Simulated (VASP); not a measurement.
Here is a VASP 6.6.1 calculation.

File INCAR:

```
ALGO = Normal
DIPOL = 0.5 0.5 0.364
EDIFF = 1E-7
EDIFFG = -0.025
ENCUT = 520
IBRION = 2
IDIPOL = 3
ISIF = 2
ISMEAR = 0
LASPH = T
LCHARG = F
LDIPOL = T
LREAL = F
LWAVE = F
NELM = 80
NSW = 36
PREC = Accurate
SIGMA = 0.05
```

The input KPOINTS:

```
k-points
0
Gamma
  6 6 1
```

POSCAR

```
ZnCd2Te2
1.0
    4.5325544674      0.0000000000      0.0000000000
   -2.2662772337      3.9253073128      0.0000000000
    0.0000000000      0.0000000000     19.8672286441
Te Cd Zn
2 2 1
Selective dynamics
Direct
    0.0000000000      0.0000000000      0.2013365866  F F F
    0.3333333333      0.6666666667      0.3964595968  F F F
    0.3333333333      0.6666666667      0.2479059306  F F F
    0.6666666667      0.3333333333      0.4211573136  F F F
    0.8888888889      0.4444444444      0.5516490173  F F T
```

Potentials or basis: VASP PAW LDA potentials, release 64 (Te, Cd, Zn).

Launch:

```bash
$ cat potpaw_LDA.64/Te/POTCAR potpaw_LDA.64/Cd/POTCAR potpaw_LDA.64/Zn/POTCAR > POTCAR
$ mpirun -np 1 vasp_std > vasp.out
```

Problem. Estimate the band gap on the k mesh.

Solution. Zero (filled and empty bands touch).

Final structure:
```yaml
crystal:
  lattice:
    - [4.53255, 0.00000, 0.00000]
    - [-2.26628, 3.92531, 0.00000]
    - [0.00000, 0.00000, 19.86723]
  atoms:
    - { symbol: Te, position: [0.00000, 0.00000, 0.20134] }
    - { symbol: Te, position: [0.33333, 0.66667, 0.39646] }
    - { symbol: Cd, position: [0.33333, 0.66667, 0.24791] }
    - { symbol: Cd, position: [0.66667, 0.33333, 0.42116] }
    - { symbol: Zn, position: [0.88889, 0.44444, 0.55165] }
```

Caveat: the relaxation stopped at its first step, so nothing moved; spin-orbit coupling is left out, which moves the levels of the heavy elements.

Cost: the LDA relaxation behind this (5 atoms in its input) took 7.8 min of wall time on one MPI rank of AMD EPYC (Zen 3). The host was shared with other jobs, which can slow a run.
